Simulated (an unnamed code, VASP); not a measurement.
## Two plane-wave programs on Hf

```
Hf
1.0
     3.11840    0.00000    0.00000
    -1.55920    2.70061    0.00000
     0.00000    0.00000    4.94755
Hf
2
Direct
  0.33333 0.66667 0.25000
  0.66667 0.33333 0.75000
```

Alike in both runs: task single point; functional LDA; k mesh 12 × 12 × 7; occupations fermi-dirac, width 0.03 eV; no spin polarisation.

|  | VASP | unnamed code |
| --- | --- | --- |
| version | VASP 6.6.1 | unnamed code |
| potentials or method | VASP PAW LDA potentials, release 64 (Hf_pv), cutoff 520 eV | plane waves (420 eV) with PAW, scalar-relativistic |
| valence electrons in the cell | 20 | 52 |

The unnamed code gave:

```
pressure (GPa)                                                : 0.0
traceless stress, the component that is largest in VASP (GPa) : -0.15
```

Question: Which values does VASP return?

Answer: Pressure (GPa): 0.1; traceless stress, the component that is largest in VASP (GPa): -0.18.

LDA's correlation is that of Perdew and Zunger in VASP and of Perdew and Wang (1992) in the unnamed code. VASP's potentials hold 20 valence electrons a cell and the unnamed code's 52, so a difference there can come from the potentials and not from the codes.

Spin-orbit coupling is off throughout.

Run times:

|  | VASP | unnamed code |
| --- | --- | --- |
| wall time | not given | 2.7 s |
| run on | 1 core | 2 threads |
| processor | AMD EPYC 7R13 | Arm Neoverse V2 |
| launch command | `mpirun -np 1 vasp_std > vasp.out` | `dft run input.yaml --threads 2 --pin off --max-ram 5120MiB --backend cpu --events-out ev --progress --plain --runs-dir out` |

Each time is that of a single run on a shared host, so it is rough. A time includes anything else that the run computed. The unnamed code was a development build.
